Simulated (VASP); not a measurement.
Ge5F, 6 atoms in the cell. The structure is cubic, space group F-43m (No. 216). Conventional cell: a = 7.690 Å, b = 7.690 Å, c = 7.690 Å, α = 90.00°, β = 90.00°, γ = 90.00°. Within 4.2 Å of Ge (site symmetry -43m) lie 12 Ge at 3.19 Å and 4 F at 3.33 Å. Within 3.6 Å of Ge (site symmetry 3m) lie 9 Ge at 2.71 to 3.19 Å and 3 F at 3.19 Å. Within 4.2 Å of F (site symmetry -43m) lie 16 Ge at 3.19 to 3.33 Å. The cell was generated, and may not be a known phase.

| Item | Value |
| --- | --- |
| Program | VASP 6.6.1 |
| Task | single point |
| Functional | PBE |
| Potentials or basis | VASP PAW PBE potentials, release 64 (Ge_d, F) |
| Cutoff | 520 eV |
| k mesh | 4 × 4 × 4 |
| Occupations | gaussian, width 0.1 eV |
| Spin | no spin polarisation |
| Dipole correction | no |
| Further INCAR settings | ALGO = Normal; EDIFF = 1e-06; NBANDS = 48 |

Potentials or basis: VASP PAW PBE potentials, release 64 (Ge_d, F).

Command:

```sh
$ cat potpaw_PBE.64/Ge_d/POTCAR potpaw_PBE.64/F/POTCAR > POTCAR
$ mpirun -np 1 vasp_std > vasp.out
```

Hardware: 1 thread of Intel(R) Xeon(R) 6975P-C (Granite Rapids), on a shared host.

Problem. How long does it take, and how much memory?

Solution. Run time: 32 s on 1 thread of Intel(R) Xeon(R) 6975P-C (Granite Rapids) (shared host), peak memory 0.24 GiB. Counts: scf iterations 15, k points 8.
